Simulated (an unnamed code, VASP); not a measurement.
# Two plane-wave programs on Ge2Cl

```
CELL_PARAMETERS angstrom
2.07165 1.19607 11.55687
-2.07165 1.19607 11.55687
0.00000 -2.39214 11.55687
ATOMIC_POSITIONS crystal
Ge 0.27532 0.27532 0.27532
Ge 0.72468 0.72468 0.72468
Ge 0.03590 0.03590 0.03590
Ge 0.96410 0.96410 0.96410
Cl 0.21242 0.21242 0.21242
Cl 0.78758 0.78758 0.78758
```

Alike in both runs: functional PBE; k mesh 5 × 5 × 5; occupations gaussian, width 0.2 eV; no spin polarisation.

The unnamed code relaxed the structure, and its values are those at the end. VASP's run is a single point on that final structure, the one shown.

|  | VASP | unnamed code |
| --- | --- | --- |
| version | VASP 6.6.1 | unnamed code |
| potentials or method | VASP PAW PBE potentials, release 64 (Ge_d, Cl) | scalar-relativistic, plane waves, PAW |
| plane-wave cutoff (eV) | 520 | 420 |
| valence electrons in the cell | 70 | 70 |

The unnamed code gave:

| Property | Result |
| --- | --- |
| gap on the k mesh at the Fermi level (eV) | none |
| pressure (GPa) | 0.0 |
| rms of the force components (eV/Å) | 0.009 |

**Question.** What did VASP give for the same quantities?

**Answer.** gap on the k mesh at the Fermi level (eV): none; pressure (GPa): -0.1; rms of the force components (eV/Å): 0.025.

A gap of «none» marks a metal or a gap that the smearing closes.

Time and hardware:

|  | unnamed code | VASP |
| --- | --- | --- |
| wall time | 112 s | not given |
| run on | 1 thread | 1 core |
| processor | Intel Xeon at 2.5 GHz (Skylake/Cascade Lake) | AMD EPYC 9R45 (Zen 5) |
| launch command | `dft run input.yaml --threads 1 --pin off --max-ram 2560MiB --backend cpu --events-out ev --progress --plain --runs-dir out` | `mpirun -np 1 vasp_std > vasp.out` |

Each time is that of a single run on a host shared with other jobs, which can slow it. The unnamed code's time covers its whole relaxation, of 5 steps. The unnamed code was a development build.
